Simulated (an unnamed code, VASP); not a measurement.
# C in VASP and in the unnamed code

The input INCAR:

```
PREC = Accurate
ENCUT = 520
EDIFF = 1E-6
ISMEAR = 0
SIGMA = 0.05
LREAL = F
LASPH = T
NELM = 80
ALGO = Normal
ISIF = 2
LWAVE = F
LCHARG = T
GGA = PS
IVDW = 12
LELF = T
LVHAR = T
NBANDS = 11
```

The input KPOINTS:

```
regular mesh
0
Gamma
  15 15 15
```

File POSCAR:

```
C
1.0
    1.2393323470      0.7155288641      3.3108194777
   -1.2393323470      0.7155288641      3.3108194777
    0.0000000000     -1.4310577282      3.3108194777
C
2
Direct
    0.1421760251      0.1909910183      0.1665835217
    0.8578239749      0.8090089817      0.8334164783
```

Input for the unnamed code:

```yaml
crystal:
  lattice:
    - [1.239332347, 0.7155288641, 3.3108194777]
    - [-1.239332347, 0.7155288641, 3.3108194777]
    - [0.0, -1.4310577282, 3.3108194777]
  atoms:
    - { symbol: C, position: [0.1421760251, 0.1909910183, 0.1665835217] }
    - { symbol: C, position: [0.8578239749, 0.8090089817, 0.8334164783] }
basis:
  ecutwfc: 520.0
kpoints:
  mp_grid: { grid: [15, 15, 15] }
hamiltonian:
  xc: pbesol
  dispersion: d3bj
scf:
  occupations: { method: gaussian, width: 0.05 }
output:
  forces: true
  stress: true
  eigenvalues: true
```

Change from the starting cell: mode 5 frozen in at -0.060 Å, equal normal strain along x, y and z +0.0083.

Alike in both runs: task single point; functional PBEsol; dispersion D3(BJ); k mesh 15 × 15 × 15; occupations gaussian, width 0.05 eV; no spin polarisation.

```csv
,VASP,unnamed code
version,VASP 6.6.1,unnamed code
potentials or method,"VASP PAW PBE potentials, release 64 (C)","scalar-relativistic, plane waves, PAW"
plane-wave cutoff (eV),520,520
valence electrons in the cell,8,8
```

VASP gave:

```
gap on the k mesh at the Fermi level (eV)                     : 0.09
least direct gap on the mesh (eV)                             : 0.16
pressure (GPa)                                                : -0.1
traceless stress, the component that is largest in VASP (GPa) : -12.66
rms of the force components (eV/Å)                            : 3.659
```

**Question.** Estimate the unnamed code's values.

**Answer.** gap on the k mesh at the Fermi level (eV): 0.09; least direct gap on the mesh (eV): 0.16; pressure (GPa): -0.6; traceless stress, the component that is largest in VASP (GPa): -12.36; rms of the force components (eV/Å): 3.646.

VASP's potentials were made for PBE, not for PBEsol. Atom by atom the forces differ by 0.013 eV/Å (rms over components).

How long it took:

- unnamed code: 14 s of wall time on 1 thread of an AMD EPYC 7R43 (Zen 3), started by `dft run input.yaml --threads 1 --pin off --max-ram 2048MiB --backend cpu --events-out ev --progress --plain --runs-dir out`.

Each time is that of a single run on a shared host, so it is rough. A time includes anything else that the run computed. The unnamed code was a development build. These times show the scale of the cost.
